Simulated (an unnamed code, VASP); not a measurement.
NiI2 in VASP and in the unnamed code

File INCAR:

```
SYSTEM = NiI2
  ALGO = Normal
  EDIFF = 1E-7
  ENCUT = 520
  GGA = CA
  ISIF = 2
  ISMEAR = 0
  ISPIN = 2
  LASPH = .TRUE.
  LCHARG = .TRUE.
  LDAU = .TRUE.
  LDAUJ = 0.9 0
  LDAUL = 2 -1
  LDAUPRINT = 1
  LDAUTYPE = 1
  LDAUU = 8 0
  LELF = .TRUE.
  LMAXMIX = 4
  LORBIT = 11
  LREAL = .FALSE.
  LVHAR = .TRUE.
  LWAVE = .FALSE.
  MAGMOM = 2 0 0
  NBANDS = 23
  NELM = 150
  PREC = Accurate
  SIGMA = 0.05
```

Contents of KPOINTS:

```
k-points
0
G
  6 6 6
  0 0 0
```

Contents of POSCAR:

```
NiI2
1.0
    1.9475001100      1.1243897100      6.5433296000
   -1.9475001100      1.1243897100      6.5433296000
    0.0000000000     -2.2487794200      6.5433296000
Ni I
1 2
Direct
    0.0000000000      0.0000000000      0.0000000000
    0.2500000000      0.2500000000      0.2500000000
    0.7500000000      0.7500000000      0.7500000000
```

Input for the unnamed code:

```yaml
crystal:
  lattice:
    - [1.94750011, 1.12438971, 6.5433296]
    - [-1.94750011, 1.12438971, 6.5433296]
    - [0.0, -2.24877942, 6.5433296]
  atoms:
    - { symbol: Ni, position: [0.0, 0.0, 0.0], spin: 2.0 }
    - { symbol: I, position: [0.25, 0.25, 0.25] }
    - { symbol: I, position: [0.75, 0.75, 0.75] }
basis:
  ecutwfc: 420
  ecutrho_ratio: 4
kpoints:
  mp_grid: { grid: [6, 6, 6] }
hamiltonian:
  xc: lda
  hubbard: { sites: [{ site: 0, l: d, u: 8.0, j: 0.9 }] }
scf:
  occupations: { method: gaussian, width: 0.05 }
  lower_state_search: "off"
  max_iter: 150
output:
  forces: true
  stress: true
  eigenvalues: true
  populations: true
  hubbard: { sites: [{ site: 0, l: d }] }
magnetization:
  spin_polarized: true
```

Alike in both runs: task single point; functional LDA; k mesh 6 × 6 × 6; occupations gaussian, width 0.05 eV; collinear spin; Hubbard terms Ni d U = 8.0 eV, J = 0.9 eV.

```csv
,VASP,unnamed code
version,VASP 6.6.1,unnamed code
potentials or method,"VASP PAW LDA potentials, release 64 (Ni, I)","scalar-relativistic, plane waves, PAW"
plane-wave cutoff (eV),520,420
valence electrons in the cell,24,52
```

```tsv
	VASP	unnamed code	unnamed code less VASP
gap on the k mesh at the Fermi level (eV)	1.37	1.12	-0.243
least direct gap on the mesh (eV)	1.52	1.31	-0.212
pressure (GPa)	-3.0	-2.5	+0.50
traceless stress, the component that is largest in VASP (GPa)	-1.25	-1.38	-0.130
rms of the force components (eV/Å)	0.388	0.357	-0.0311
net moment per atom (μB)	0.67	0.67	0.000
size of the moment on the site where the two differ most (μB)	1.61	1.56	-0.046
```

LDA's correlation is that of Perdew and Zunger in VASP and of Perdew and Wang (1992) in the unnamed code. Site moments also hang on the region over which each program counts them. The programs project onto different local orbitals, so the same U acts differently, and such runs can settle in different states. Atom by atom the forces differ by 0.031 eV/Å (rms over components). VASP's potentials hold 24 valence electrons a cell and the unnamed code's 52, so a difference there can come from the potentials and not from the codes.

Spin-orbit coupling is off throughout.

Run times:

- unnamed code: 17 s of wall time on 2 threads of an Arm Neoverse N1, started by `dft run input.yaml --threads 2 --pin off --max-ram 3072MiB --backend cpu --events-out ev --progress --plain --runs-dir out`.

Each time is that of a single run on a host shared with other jobs, which can slow it. A time includes anything else that the run computed. The unnamed code was a development build. These times show the scale of the cost.
